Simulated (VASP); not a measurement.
Set up this calculation in VASP 6.6.1, as the native input.

| Quantity | Value |
| --- | --- |
| Task | relaxation of the atoms |
| Functional | PBE |
| Dispersion | D3(BJ) |
| Potentials or basis | VASP PAW PBE potentials, release 64 (Al, C, H) |
| Cutoff | 520 eV |
| k mesh | 1 × 1 × 1 |
| Occupations | gaussian, width 0.005 eV |
| Spin | collinear spin |
| Starting moments | [1.0, 0.0, 0.0, 0.0, 0.0, 0.0, 0.0, 0.0, 0.0] μB |
| Dipole correction | no |
| Further INCAR settings | ALGO = Normal; EDIFF = 1e-06; ISYM = 0; IBRION = 2; EDIFFG = -0.01; NSW = 100 |

The structure of AlC2H6 lies in POSCAR:

```
AlH6C2
1.0
   15.0000000000      0.0000000000      0.0000000000
    0.0000000000     15.5000000000      0.0000000000
    0.0000000000      0.0000000000     16.0000000000
Al C H
1 2 6
Direct
    0.5017639711      0.4990387734      0.4381010237
    0.6113282053      0.5009447915      0.4971343150
    0.3849710029      0.4996056485      0.4989139153
    0.6015551544      0.4982710489      0.5673426675
    0.6505995461      0.4445136484      0.4804129948
    0.6499876896      0.5571085467      0.4852407625
    0.3314291398      0.5011550414      0.4541840841
    0.3840879936      0.4432155152      0.5393082939
    0.3842772973      0.5561469860      0.5393619433
```

These files were run (other wordings do the same):

INCAR

```
ALGO     = Normal         # electronic algorithm
EDIFF    = 1E-6           # SCF threshold, eV
EDIFFG   = -0.01          # ionic threshold
ENCUT    = 520            # plane-wave cutoff, eV
GGA      = PE             # functional
IBRION   = 2              # ionic algorithm
ISIF     = 2              # what is computed and relaxed
ISMEAR   = 0              # smearing method
ISPIN    = 2              # spin polarisation
ISYM     = 0            
IVDW     = 12             # dispersion correction
LASPH    = T              # aspherical terms in the spheres
LCHARG   = F              # write CHGCAR
LORBIT   = 11             # projections on sites
LREAL    = F              # projectors in reciprocal space
LWAVE    = F              # write WAVECAR
MAGMOM   = 1 0 0 0 0 0 0 0 0 # initial moments
NELM     = 150            # most SCF steps
NSW      = 100            # ionic steps
PREC     = Accurate       # precision mode
SIGMA    = 0.005          # smearing width, eV
```

KPOINTS

```
k-points
0
Gamma
  1 1 1
```

Potentials or basis: VASP PAW PBE potentials, release 64 (Al, C, H).

The run is started by

```sh
$ cat potpaw_PBE.64/Al/POTCAR potpaw_PBE.64/C/POTCAR potpaw_PBE.64/H/POTCAR > POTCAR
$ mpirun -np 2 vasp_gam > vasp.out
```

Results of the run:

```json
{
  "Energy gained by relaxing": "15.4 meV/atom",
  "Ionic steps": "25",
  "Largest force after relaxing": "0.009 eV/Å",
  "Gap between the frontier levels": "1.47 eV",
  "Net moment": "1.00 μB per cell",
  "Site moments": "Al +0.16; C +0.06; H +0.01, -0.00, +0.00 (each value once) μB",
  "Valence electrons inside the program's atomic spheres": "Al 0.81; C 2.59; H 0.67, 0.68 (each value once)",
  "Dispersion energy per atom": "-0.016 eV"
}
```

Wall time 40 min on 2 MPI ranks on Intel(R) Xeon(R) 6975P-C (Granite Rapids), on a shared host, peak memory 2.1 GiB a rank.
